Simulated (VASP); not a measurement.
# P (R-3m) in VASP: notebook

P is run at these levels: PBE; tasks: single point.

Program: VASP 6.6.1. These are calculated values, not measurements. Logs are shortened: lines on timing, memory, paths and dates and some standing lists are left out, and cuts for length are marked.

**1. The cell of the first run**

It takes space group R-3m (No. 166, trigonal). The conventional cell has a = 3.416 Å, b = 3.416 Å, c = 8.419 Å, α = 90.00°, β = 90.00°, γ = 120.00°. P (site symmetry 3m) has 6 P at 2.32 to 2.53 Å within 3.1 Å.

**2. Single point, PBE (14.18 Å³/atom)**

INCAR

```
SYSTEM = P
ALGO = Normal
EDIFF = 1E-7
ENCUT = 520
GGA = PE
ISIF = 2
ISMEAR = 0
LASPH = .True.
LCHARG = .False.
LREAL = .False.
LWAVE = .False.
NBANDS = 12
NELM = 80
PREC = Accurate
SIGMA = 0.1
```

KPOINTS

```
k-points
0
Gamma
  18 18 18
  0 0 0
```

POSCAR

```
P
1.0
    1.7078221642      0.9860115862      2.8063602136
   -1.7078221642      0.9860115862      2.8063602136
    0.0000000000     -1.9720231724      2.8063602136
P
2
Direct
    0.2395122330      0.2395122330      0.2395122330
    0.7604877670      0.7604877670      0.7604877670
```

Potentials or basis: VASP PAW PBE potentials, release 64 (P).

The run is started by

```console
> cat potpaw_PBE.64/P/POTCAR > POTCAR
> mpirun -np 1 vasp_std > vasp.out
```

OUTCAR:

```text
SYSTEM = P
   EDIFF = 1E-7
   ENCUT = 520
   GGA = PE
   ISIF = 2
   ISMEAR = 0
   LASPH = .True.
   LREAL = .False.
   NELM = 80
   PREC = Accurate

 ion  position               nearest neighbor table
   1  0.240  0.240  0.240-   2 2.32   2 2.32   2 2.32   2 2.53   2 2.53   2 2.53
   2  0.760  0.760  0.760-   1 2.32   1 2.32   1 2.32   1 2.53   1 2.53   1 2.53

  LATTYP: Found a trigonal (rhomboedric) cell.
 ALAT       =     3.4299465070
 COS(alpha) =     0.5041611028

  Lattice vectors:

 A1 = (   1.7078221642,   0.9860115862,   2.8063602136)
 A2 = (  -1.7078221642,   0.9860115862,   2.8063602136)
 A3 = (   0.0000000000,  -1.9720231724,   2.8063602136)

Analysis of symmetry for initial positions (statically):
=====================================================================
 Subroutine PRICEL returns:
 Original cell was already a primitive cell.

 Routine SETGRP: Setting up the symmetry group for a
 trigonal (rhombohedral) supercell.

 Subroutine GETGRP returns: Found 12 space group operations
 (whereof 12 operations were pure point group operations)
 out of a pool of 12 trial point group operations.

The static configuration has the point symmetry D_3d.

Analysis of symmetry for dynamics (positions and initial velocities):
=====================================================================
 Subroutine PRICEL returns:
 Original cell was already a primitive cell.

 Routine SETGRP: Setting up the symmetry group for a
 trigonal (rhombohedral) supercell.

 Subroutine GETGRP returns: Found 12 space group operations
 (whereof 12 operations were pure point group operations)
 out of a pool of 12 trial point group operations.

The dynamic configuration has the point symmetry D_3d.

 Subroutine INISYM returns: Found 12 space group operations
 (whereof 12 operations are pure point group operations),
 and found     1 'primitive' translations

----------------------------------------------------------------------------------------

                                     Primitive cell

  volume of cell :      28.3543

  direct lattice vectors                    reciprocal lattice vectors
     1.707822164  0.986011586  2.806360214     0.292770530  0.169031144  0.118777815
    -1.707822164  0.986011586  2.806360214    -0.292770530  0.169031144  0.118777815
     0.000000000 -1.972023172  2.806360214     0.000000000 -0.338062289  0.118777815

  length of vectors
     3.429946507  3.429946507  3.429946507     0.358321476  0.358321476  0.358321476

  position of ions in fractional coordinates (direct lattice)
     0.239512233  0.239512233  0.239512233
     0.760487767  0.760487767  0.760487767

  ion indices of the primitive-cell ions
   primitive index   ion index
                 1           1
                 2           2

----------------------------------------------------------------------------------------

 KPOINTS: k-points

Automatic generation of k-mesh.
 Grid dimensions read from file:
 generate k-points for:   18   18   18

 Generating k-lattice:

  Cartesian coordinates                     Fractional coordinates (reciprocal lattice)
     0.016265029  0.009390619  0.006598767     0.055555556  0.000000000 -0.000000000
    -0.016265029  0.009390619  0.006598767     0.000000000  0.055555556 -0.000000000
     0.000000000 -0.018781238  0.006598767    -0.000000000 -0.000000000  0.055555556

  Length of vectors
     0.019906749  0.019906749  0.019906749

  Shift w.r.t. Gamma in fractional coordinates (k-lattice)
     0.000000000  0.000000000  0.000000000

 Subroutine IBZKPT returns following result:
 ===========================================

 Found    580 irreducible k-points:

 Following reciprocal coordinates:
            Coordinates               Weight
  0.000000  0.000000  0.000000      1.000000
  0.055556  0.000000  0.000000      6.000000
  0.111111  0.000000  0.000000      6.000000
  0.166667  0.000000  0.000000      6.000000
  0.222222  0.000000  0.000000      6.000000
  0.277778  0.000000  0.000000      6.000000
[... 16 lines left out ...]
 -0.277778  0.055556 -0.000000     12.000000
 -0.222222  0.055556  0.000000     12.000000
 [... further k-points ...]
   k-points           NKPTS =    580   k-points in BZ     NKDIM =    580   number of bands    NBANDS=     12
   number of dos      NEDOS =    301   number of ions     NIONS =      2
   total plane-waves  NPLWV =  21952
   dimension x,y,z NGX =    28 NGY =   28 NGZ =   28
   dimension x,y,z NGXF=    56 NGYF=   56 NGZF=   56
   ions per type =               2
   NGX,Y,Z   is equivalent  to a cutoff of  13.57, 13.57, 13.57 a.u.
   NGXF,Y,Z  is equivalent  to a cutoff of  27.14, 27.14, 27.14 a.u.
 SYSTEM =  P
   PREC   = accura    normal or accurate (medium, high low for compatibility)
   ISTART =      0    job   : 0-new  1-cont  2-samecut
   ICHARG =      2    charge: 1-file 2-atom 10-const
   ISPIN  =      1    spin polarized calculation?
   LNONCOLLINEAR =      F non collinear calculations
   LSORBIT =      F    spin-orbit coupling
   LASPH  =      T    aspherical Exc in radial PAW
   ENCUT  =  520.0 eV  38.22 Ry    6.18 a.u.   6.38  6.38  6.38*2*pi/ulx,y,z
   NELM   =     80;   NELMIN=  2; NELMDL= -5     # of ELM steps
   EDIFF  = 0.1E-06   stopping-criterion for ELM
   LREAL  =      F    real-space projection
   EDIFFG = 0.1E-05   stopping-criterion for IOM
   NSW    =      0    number of steps for IOM
   IBRION =     -1    ionic relax: 0-MD 1-quasi-New 2-CG
   NFREE  =      0    steps in history (QN), initial steepest desc. (CG)
   ISIF   =      2    stress and relaxation
   ISYM   =      2    0-nonsym 1-usesym 2-fastsym
   POTIM  = 0.5000    time-step for ionic-motion
   TEBEG  =    0.0;   TEEND  =   0.0 temperature during run
   PSTRESS=    0.0 pullay stress
   NELECT =      10.0000    total number of electrons
   NUPDOWN=      -1.0000    fix difference up-down
   EMIN   =  10.00;   EMAX   =-10.00  energy-range for DOS
   EFERMI =   0.00;   METHOD = LEGACY
   ISMEAR =     0;   SIGMA  =   0.10  broadening in eV -4-tet -1-fermi 0-gaus
   EFERMI_NEDOS =   21; number of points for ismear=-14 and -15
   IALGO  =     38    algorithm
   IMIX   =      4    mixing-type and parameters
     AMIX     =   0.40;   BMIX     =  1.00
     AMIX_MAG =   1.60;   BMIX_MAG =  1.00
  volume/ion in A,a.u.               =      14.18        95.67
  Fermi-wavevector in a.u.,A,eV,Ry     =   1.156649  2.185750 18.202387  1.337838
  Thomas-Fermi vector in A             =   2.293268
   LORBIT       =      0    0 simple, 1 ext, 2 COOP (PROOUT), +10 PAW based schemes
   GGA     = PE    functional components
   LHFCALC =     F    Hartree Fock is set to
   AEXX    =    0.0000 exact exchange contribution
   IVDW    =     0    specifies the selected vdW correction
   LEPSILON=     F    determine dielectric tensor
   LRPA    =     F    only Hartree local field effects (RPA)
 non-spin polarized calculation
 Gauss-broadening in eV      SIGMA  =   0.10
  energy-cutoff  :      520.00
  volume of cell :       28.35
 maximum number of plane-waves:       778
 NGX is ok and might be reduce to    28

 number of electron      10.0000001 magnetization

 Free energy of the ion-electron system (eV)
  ---------------------------------------------------
  ext. energy  EPLUGINS =         0.00000000
  ---------------------------------------------------
  free energy    TOTEN  =       -10.56032496 eV

  energy without entropy =      -10.55784031  energy(sigma->0) =      -10.55908264

 E-fermi :  10.3003     XC(G=0): -11.3832

 val. band max:       10.3002570823   @ k =  -0.1111   0.0556   0.0000
 cond. band min:      10.3028913717   @ k =  -0.3333   0.1111  -0.0000
 fundamental gap:      0.0026342894
 Fermi energy:        10.3003154597

 k-point     1 :       0.0000    0.0000    0.0000
  band No.  band energies     occupation
      1      -6.7878      2.00000
      2       7.7205      2.00000
      3       7.7205      2.00000
      4       7.8864      2.00000
      5       8.7028      2.00000
      6      13.5649      0.00000
      7      14.1794      0.00000
      8      14.1794      0.00000
      9      15.6550      0.00000
     10      15.6550      0.00000
     11      16.3564      0.00000
     12      16.9715      0.00000

 k-point     2 :       0.0556    0.0000    0.0000
  band No.  band energies     occupation
      1      -6.7338      2.00000
      2       6.9521      2.00000
      3       7.7030      2.00000
      4       7.8535      2.00000
      5       9.3091      2.00000
      6      13.5604      0.00000
      7      14.1301      0.00000
      8      14.2143      0.00000
      9      15.1829      0.00000
     10      15.3791      0.00000
     11      15.8764      0.00000
     12      17.7107      0.00000

 k-point     3 :       0.1111    0.0000    0.0000
  band No.  band energies     occupation
      1      -6.5718      2.00000
      2       5.7396      2.00000
      3       7.6580      2.00000
      4       7.8135      2.00000
      5       9.9777      1.99999
      6      13.3437      0.00000
      7      13.5945      0.00000
      8      14.2466      0.00000
      9      14.9978      0.00000
     10      15.1000      0.00000
     11      15.7625      0.00000
     12      18.9743      0.00000
[... 286 lines left out ...]
 k-point    23 :      -0.2778    0.0556   -0.0000
  band No.  band energies     occupation
      1      -5.2134      2.00000
      2       1.5147      2.00000
      3       6.7871      2.00000
      4       8.3215      2.00000
      5       9.8645      2.00000
      6      11.1327      0.00000
      7      11.4465      0.00000
      8      13.5104      0.00000
      9      16.9674      0.00000
     10      17.2079      0.00000
     11      18.8997      0.00000
     12      23.0895      0.00000

 k-point    24 :      -0.2222    0.0556    0.0000
  band No.  band energies     occupation
      1      -5.7290      2.00000
      2       2.7396      2.00000
      3       6.8363      2.00000
      4       8.2414      2.00000
      5      10.3409      0.56623
      6      11.4945      0.00000
      7      11.8999      0.00000
      8      13.9250      0.00000
      9      15.9984      0.00000
     10      16.4499      0.00000
     11      17.7569      0.00000
     12      21.5418      0.00000

 [... further k-points ...]

------------------------ aborting loop because EDIFF is reached ----------------------------------------

  FORCE on cell =-STRESS in cart. coord.  units (eV):
  Direction    XX          YY          ZZ          XY          YZ          ZX
  --------------------------------------------------------------------------------------
  -------------------------------------------------------------------------------------
  Total        1.0635670      1.0635670      1.0989393      0.0000000     -0.0000000      0.0000000
  in kB       60.0974572     60.0974572     62.0961893      0.0000000     -0.0000000      0.0000000
  external PRESSURE =      60.7637012 kB  Pullay stress =       0.0000000 kB

 VOLUME and BASIS-vectors are now :
 -----------------------------------------------------------------------------
  energy-cutoff  :      520.00
  volume of cell :       28.35
      direct lattice vectors                 reciprocal lattice vectors
     1.707822164  0.986011586  2.806360214     0.292770530  0.169031144  0.118777815
    -1.707822164  0.986011586  2.806360214    -0.292770530  0.169031144  0.118777815
     0.000000000 -1.972023172  2.806360214     0.000000000 -0.338062289  0.118777815

 POSITION                                       TOTAL-FORCE (eV/Angst)
 -----------------------------------------------------------------------------------
      0.00000      0.00000      2.01647         0.000000      0.000000     -0.039432
      0.00000      0.00000      6.40261         0.000000      0.000000      0.039432
 -----------------------------------------------------------------------------------
    total drift:                               -0.000000     -0.000000      0.000000

  FREE ENERGIE OF THE ION-ELECTRON SYSTEM (eV)
  ---------------------------------------------------
  free  energy   TOTEN  =       -10.5603249634 eV

  energy  without entropy=      -10.5578403106  energy(sigma->0) =      -10.55908264
```

Run time: 3 min. Hardware: 1 thread of Intel Xeon 6975P-C (Granite Rapids), shared host; peak memory 0.26 GiB.

What came out:

* Free energy: -10.5603 eV
* Pressure: 6.1 GPa
* Largest force: 0.039 eV/Å
* Band gap on the k mesh: zero (bands 5 and 6 overlap by 1.86 eV)

Forces on the atoms (eV/Å):
```
P    0.000  0.000 -0.039
P    0.000  0.000  0.039
```

Levels at points of the mesh, in eV from the Fermi level:
```csv
k point,band 3,band 4,band 5,band 6,band 7,band 8
"(0.00, 0.00, 0.00)",-2.58,-2.41,-1.60,3.26,3.88,3.88
"(0.50, 0.00, 0.00)",-2.61,-2.18,-1.05,-0.66,1.05,1.41
"(0.50, 0.50, 0.00)",-7.43,-5.72,-5.59,0.39,7.86,8.11
"(0.50, 0.50, 0.50)",-2.26,-2.26,-1.05,-1.05,0.80,1.89
```

Caveat: the cell stands under pressure.

**3. Single point, PBE (14.66 Å³/atom)**

This run uses another cell than the first one, of 14.66 Å³/atom.

INCAR

```
SYSTEM = P
PREC = Accurate ; ENCUT = 520
EDIFF = 1E-6 ; ISMEAR = 0
SIGMA = 0.1 ; LREAL = .FALSE.
LASPH = .TRUE. ; NELM = 100
ALGO = Normal ; ISIF = 2
LWAVE = .FALSE. ; LCHARG = .FALSE.
GGA = PE ; NBANDS = 12
```

KPOINTS

```
regular mesh
0
G
  18 18 18
  0 0 0
```

POSCAR

```
P
1.0
    1.7098505352      0.9871826668      2.8951503920
   -1.7098505352      0.9871826668      2.8951503920
    0.0000000000     -1.9743653336      2.8951503920
P
2
Direct
    0.2347795565      0.2347795565      0.2347795565
    0.7652204435      0.7652204435      0.7652204435
```

Potentials or basis: VASP PAW PBE potentials, release 64 (P).

The run is started by

```console
> cat potpaw_PBE.64/P/POTCAR > POTCAR
> mpirun -np 1 vasp_std > vasp.out
```

It took 2.8 min on 1 thread of Intel Xeon 6975P-C (Granite Rapids), shared host; peak memory 0.26 GiB.

Results (log left out):

```yaml
Free_energy: -10.6024 eV
Pressure: 5.5 GPa
Largest_force: 0.048 eV/Å
Band_gap_on_the_k_mesh: zero (bands 5 and 6 overlap by 1.52 eV)
```

Forces in eV/Å, atoms in the order of the input:
```
P    0.000  0.000 -0.048
P    0.000  0.000  0.048
```

Levels at points of the mesh, in eV from the Fermi level:
```tsv
k point	band 1	band 2	band 3	band 4	band 5	band 6	band 7	band 8	band 9	band 10
(0.00, 0.00, 0.00)	-16.98	-2.73	-2.70	-2.70	-2.18	2.46	3.46	3.46	5.46	5.46
(0.50, 0.00, 0.00)	-13.12	-12.37	-3.13	-2.66	-0.96	-0.25	0.57	1.01	10.57	11.13
(0.50, 0.50, 0.00)	-12.76	-9.69	-7.30	-5.66	-5.63	0.23	7.33	7.95	9.09	9.94
(0.50, 0.50, 0.50)	-14.00	-11.70	-2.51	-2.51	-0.72	-0.72	0.56	2.13	10.21	10.58
```

Caveat: the cell stands under pressure.

**4. Single point, PBE (15.14 Å³/atom)**

This run uses another cell than the first one, of 15.14 Å³/atom.

INCAR

```
SYSTEM = P
PREC = Accurate
ENCUT = 520
EDIFF = 1E-6
ISMEAR = 0
SIGMA = 0.1
LREAL = .False.
LASPH = .True.
NELM = 60
ALGO = Normal
ISIF = 2
LWAVE = .False.
LCHARG = .False.
GGA = PE
NBANDS = 12
```

KPOINTS

```
regular mesh
0
Gamma
  18 18 18
  0 0 0
```

POSCAR

```
P
1.0
    1.7218098907      0.9940874039      2.9491950123
   -1.7218098907      0.9940874039      2.9491950123
    0.0000000000     -1.9881748077      2.9491950123
P
2
Direct
    0.2327853467      0.2327853467      0.2327853467
    0.7672146533      0.7672146533      0.7672146533
```

The run is started by

```console
> cat potpaw_PBE.64/P/POTCAR > POTCAR
> mpirun -np 1 vasp_std > vasp.out
```

It took 2.8 min on 1 thread of Intel Xeon 6975P-C (Granite Rapids), shared host; peak memory 0.27 GiB.

It converged, with:

```yaml
Free_energy: -10.6303 eV
Pressure: 3.2 GPa
Largest_force: 0.048 eV/Å
Band_gap_on_the_k_mesh: zero (bands 5 and 6 overlap by 1.32 eV)
```

Forces in eV/Å, atoms in the order of the input:
```
P    0.000  0.000 -0.048
P    0.000  0.000  0.048
```

Stress tensor (GPa, compression positive):
```
3.14 0.00 0.00
0.00 3.14 0.00
0.00 0.00 3.29
```

Levels at points of the mesh, in eV from the Fermi level:
```tsv
k point	band 1	band 2	band 3	band 4	band 5	band 6	band 7	band 8	band 9	band 10
(0.00, 0.00, 0.00)	-16.79	-2.81	-2.78	-2.78	-2.64	2.12	3.22	3.22	5.48	5.48
(0.50, 0.00, 0.00)	-13.07	-12.23	-3.33	-2.83	-0.89	-0.08	0.31	0.77	10.14	10.74
(0.50, 0.50, 0.00)	-12.75	-9.74	-7.21	-5.59	-5.55	0.22	6.93	7.71	9.02	9.42
(0.50, 0.50, 0.50)	-14.09	-11.46	-2.62	-2.62	-0.61	-0.61	0.34	2.10	9.74	10.25
```

Caveat: the cell stands under pressure.

**5. Summary**

```tsv
cell	gap on the mesh (eV)	pressure (GPa)	largest force (eV/Å)
a = 3.430 Å, angles 59.7°, 2 atoms, atomic positions A	none	6.1	0.04
a = 3.504 Å, angles 58.4°, 2 atoms, atomic positions B	none	5.5	0.05
a = 3.557 Å, angles 57.9°, 2 atoms, atomic positions C	none	3.2	0.05
```

Alike in all rows: task single point; level PBE; potentials or basis VASP PAW PBE potentials, release 64 (P); no spin polarisation; k mesh 18 × 18 × 18; cutoff (eV) 520; smearing gaussian 0.1 eV.

Caveats: the cell stands under pressure.

Total energies depend on the potentials used, so only differences within one code and one set of settings carry meaning.
